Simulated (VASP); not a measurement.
Set up this calculation in VASP 6.6.1, as the native input.

* Task: single point
* Functional: PBEsol
* Potentials or basis: VASP PAW PBE potentials, release 64 (Pa, Ge_d)
* Cutoff: 520 eV
* k mesh: 10 × 10 × 10
* Occupations: gaussian, width 0.05 eV
* Spin: collinear spin
* Starting moments: [0.05, 0.0] μB
* Dipole correction: no
* Further INCAR settings: ALGO = Normal; EDIFF = 1e-06; NBANDS = 24

The structure of PaGe lies in POSCAR:

```
PaGe
1.0
    3.4753371078      0.0000000000      0.0000000000
    0.0000000000      3.4753371078      0.0000000000
    0.0000000000      0.0000000000      3.4753371078
Pa Ge
1 1
Direct
    0.0000000000      0.0000000000      0.0000000000
    0.5000000000      0.5000000000      0.5000000000
```

These files were run (other wordings do the same):

INCAR

```
SYSTEM = PaGe
  ALGO = Normal
  EDIFF = 1E-6
  ENCUT = 520
  GGA = PS
  ISIF = 2
  ISMEAR = 0
  ISPIN = 2
  LASPH = .TRUE.
  LCHARG = .FALSE.
  LMAXMIX = 6
  LORBIT = 11
  LREAL = .FALSE.
  LWAVE = .FALSE.
  MAGMOM = 0.05 0
  NBANDS = 24
  NELM = 150
  PREC = Accurate
  SIGMA = 0.05
```

KPOINTS

```
k-points
0
G
  10 10 10
  0 0 0
```

Potentials or basis: VASP PAW PBE potentials, release 64 (Pa, Ge_d).

Launch:

```bash
$ cat potpaw_PBE.64/Pa/POTCAR potpaw_PBE.64/Ge_d/POTCAR > POTCAR
$ mpirun -np 1 vasp_std > vasp.out
```

It gave:

| Quantity | Value |
| --- | --- |
| Pressure | 0.0 GPa |
| Net moment | 0.00 μB per cell |
| Valence electrons inside the program's atomic spheres | Pa 10.77; Ge 12.50 |

Caveat: the PAW data sets were made with another functional, which shifts forces and pressure a little.

It took 68 s on 1 thread of Intel(R) Xeon(R) 6975P-C (Granite Rapids), with other jobs on the host, peak memory 0.25 GiB.
